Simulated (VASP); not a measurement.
Input of a VASP 6.6.1 run:

File INCAR:

```
SYSTEM = CdS
ALGO     = Normal         ! electronic algorithm
EDIFF    = 1E-6           ! SCF threshold, eV
EDIFFG   = -0.01          ! ionic threshold
ENCUT    = 600            ! plane-wave cutoff, eV
GGA      = RP             ! functional
IBRION   = 2              ! ionic algorithm
ISIF     = 3              ! what is computed and relaxed
ISMEAR   = -1             ! smearing method
IVDW     = 13             ! dispersion correction
LASPH    = .True.         ! aspherical terms in the spheres
LCHARG   = .False.        ! write CHGCAR
LREAL    = .False.        ! projectors in reciprocal space
LWAVE    = .False.        ! write WAVECAR
NELM     = 60             ! most SCF steps
NSW      = 60             ! ionic steps
PREC     = Accurate       ! precision mode
SIGMA    = 0.05           ! smearing width, eV
```

The input KPOINTS:

```
k-points
0
Gamma
  7 7 5
  0 0 0
```

File POSCAR:

```
CdS
1.0
    4.2611695877      0.0000000000      0.0000000000
   -2.1305847939      3.6902811128      0.0000000000
    0.0000000000      0.0000000000      5.8041729400
Cd S
1 1
Direct
    0.0000000000      0.0000000000      0.4426919200
    0.6666666667      0.3333333333      0.4343080800
```

Potentials or basis: VASP PAW PBE potentials, release 64 (Cd, S).

Run with:

```console
$ cat potpaw_PBE.64/Cd/POTCAR potpaw_PBE.64/S/POTCAR > POTCAR
$ mpirun -np 1 vasp_std > vasp.out
```

Question: Estimate the relaxed cell.

Answer: a = 3.714 Å, b = 3.714 Å, c = 3.434 Å, α = 90.00°, β = 90.00°, γ = 120.00°.

Question: What does it give for the relaxed volume?

Answer: 20.52 Å³/atom.

Question: Predict the space group after relaxing (to 0.05 Å).

Answer: P-6m2 (No. 187).

Step by step:
```tsv
step	energy change (eV)	largest force (eV/Å)	pressure (GPa)	volume (Å³)
1	0.0000	0.0043	-0.23	91.27
3	-0.0018	0.0080	0.12	89.57
5	-0.0045	0.0081	0.07	88.68
7	-0.0172	0.0082	-0.18	84.66
9	-0.0674	0.0149	-1.44	68.15
11	-0.0685	0.0159	-1.52	67.14
13	-0.0711	0.0181	-1.47	66.01
15	-0.0735	0.0233	-1.30	63.51
17	-0.0796	0.0268	-0.83	63.25
19	-0.0836	0.0334	0.01	62.80
21	-0.0836	0.0320	-0.04	62.81
23	-0.0837	0.0364	-0.02	62.78
25	-0.0845	0.0463	-0.01	62.62
27	-0.0893	0.0847	-0.01	62.01
29	-0.1248	0.1210	-0.79	59.57
31	-0.1441	0.0101	-2.13	57.57
33	-0.1445	0.0357	-2.38	57.32
35	-0.1446	0.0372	-2.39	57.30
37	-0.1448	0.0414	-2.43	57.23
39	-0.1456	0.0635	-2.60	56.96
41	-0.1469	0.0922	-2.86	56.53
43	-0.1540	0.0905	-2.77	55.99
45	-0.1808	0.0697	-2.55	53.87
47	-0.3122	0.2306	-1.62	45.94
49	-0.3543	0.3574	-0.22	43.71
51	-0.4058	0.0483	5.46	38.73
53	-0.4404	0.0796	2.15	40.12
55	-0.4524	0.0060	-0.18	41.19
57	-0.4525	0.0072	-0.06	41.12
58	-0.4525	0.0054	0.06	41.03
```

Caveat: the volume moved by over 15 % at a fixed basis, so the end points are rough; the PAW data sets were made with another functional, which shifts forces and pressure a little; pairwise dispersion overbinds metals, which lowers pressure and volume.

The RPBE+D4 cell relaxation behind this (2 atoms in its input) took 20 min of wall time on one MPI rank of Intel Xeon Platinum 8488C (Sapphire Rapids). The host was shared, so the time is rough.
